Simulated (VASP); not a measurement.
Input of a VASP 6.6.1 run:

INCAR

```
ALGO = Normal
EDIFF = 1E-6
ENCUT = 600
GGA = PS
GGA_COMPAT = False
ISIF = 2
ISMEAR = 0
LASPH = True
LCHARG = True
LELF = True
LREAL = False
LVHAR = True
LWAVE = False
NBANDS = 36
NELM = 120
PREC = Accurate
SIGMA = 0.05
```

The input KPOINTS:

```
k-points
0
Gamma
  10 10 2
```

POSCAR

```
BN
1.0
    1.8026024952     -1.8026024952      0.0000000000
    1.8026024952      0.0000000000     -1.8026024952
    9.4636630997      6.1588918585      6.0086749839
B N
6 6
Direct
    0.1996722222      0.1805777778      0.2291333333
    0.6302277778      0.6250222222      0.0624666667
   -0.2308833333     -0.2638666667      0.3958000000
   -0.0919944444     -0.1527555556      0.7291333333
    0.3385611111      0.2916888889      0.5624666667
   -0.5225500000      0.4028000000      0.8958000000
    0.4114777778      0.3750222222      0.4374666667
    0.8420333333      0.8194666667      0.2708000000
   -0.0190777778     -0.0694222222      0.6041333333
    0.1198111111      0.0416888889      0.9374666667
   -0.4496333333     -0.5138666667      0.7708000000
    0.2725888889      0.2639111111      0.1041333333
```

Potentials or basis: VASP PAW PBE potentials, release 64 (B, N).

Launch:

```console
$ cat potpaw_PBE.64/B/POTCAR potpaw_PBE.64/N/POTCAR > POTCAR
$ mpirun -np 1 vasp_std > vasp.out
```

Q: Estimate the largest force.

A: 1.675 eV/Å.

Q: Predict the band gap on the k mesh.

A: 2.45 eV (least direct gap 4.02 eV).

Q: Predict the pressure.

A: -0.1 GPa.

Stress tensor (GPa, compression positive):
```
 1.15  6.12  2.81
 6.12  0.04  7.00
 2.81  7.00 -1.43
```

Caveat: the cell differs from its parent crystal (the part above a cut slid along it); the PAW data sets were made with another functional, which shifts forces and pressure a little. A k mesh can miss the band edges.

The PBEsol single point behind this (12 atoms in its input) took 8.3 min of wall time on one MPI rank of virtual AMD Turin. The host was shared with other jobs, which can slow a run.
